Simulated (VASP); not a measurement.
Crystal: Mg2CdO3.

```xyz
6
Lattice="-2.5830 2.5830 3.4975 2.5830 -2.5830 3.4975 2.5830 2.5830 -3.4975" Properties=species:S:1:pos:R:3 pbc="T T T"
Mg    0.0000    2.5830    0.0000
Mg    2.5830    0.0000    0.0000
Cd    0.0000    0.0000    3.4975
O     0.0000    2.5830    1.7488
O     2.5830    0.0000    1.7488
O     0.0000    0.0000    0.0000
```

The cell was generated, and may not be a known phase.

* Program: VASP 6.6.1
* Task: relaxation of cell and atoms
* Functional: PBE
* Potentials or basis: VASP PAW PBE potentials, release 64 (Mg, Cd, O)
* Cutoff: 600 eV
* k mesh: 3 × 3 × 3
* Occupations: gaussian, width 0.15 eV
* Spin: no spin polarisation

At the start: pressure 10.2 GPa; volume 15.56 Å³/atom.

How do energy, volume and symmetry change on relaxing?

Over 6 steps the energy falls by 68.6 meV/atom and the volume is 17.77 Å³/atom (+14.2 %); space group I4/mmm (No. 139, to 0.1 Å) before and after.

Step by step:
| step | energy change (eV) | largest force (eV/Å) | pressure (GPa) | volume (Å³) |
| --- | --- | --- | --- | --- |
| 1 | 0.0000 | 0.0000 | 10.25 | 93.34 |
| 2 | -0.1571 | 0.0000 | -4.08 | 107.15 |
| 3 | -0.3859 | 0.0000 | 0.89 | 100.59 |
| 4 | -0.3859 | 0.0000 | 1.03 | 100.44 |
| 5 | -0.4009 | 0.0000 | 0.67 | 101.98 |
| 6 | -0.4119 | 0.0000 | -0.18 | 106.64 |

Final structure:
```cif
data_structure
_symmetry_space_group_name_H-M 'P 1'
_symmetry_Int_Tables_number 1
_cell_length_a 5.2959
_cell_length_b 5.2959
_cell_length_c 5.2959
_cell_angle_alpha 118.950
_cell_angle_beta 118.950
_cell_angle_gamma 91.828
_cell_volume 106.64
loop_
_atom_site_label
_atom_site_type_symbol
_atom_site_fract_x
_atom_site_fract_y
_atom_site_fract_z
_atom_site_occupancy
Mg1 Mg 0.50000 0.00000 0.50000 1
Mg2 Mg 0.00000 0.50000 0.50000 1
Cd1 Cd 0.50000 0.50000 0.00000 1
O1 O 0.75000 0.25000 0.50000 1
O2 O 0.25000 0.75000 0.50000 1
O3 O 0.00000 0.00000 0.00000 1
```

Caveat: the k points lie up to 0.48 Å⁻¹ apart in the final cell.

Cost: the PBE cell relaxation behind this (6 atoms in its input) took 2.2 min of wall time on one MPI rank of Intel Xeon (Emerald Rapids). Command: `mpirun -np 1 vasp_std > vasp.out`. The host was shared, so the time is rough.
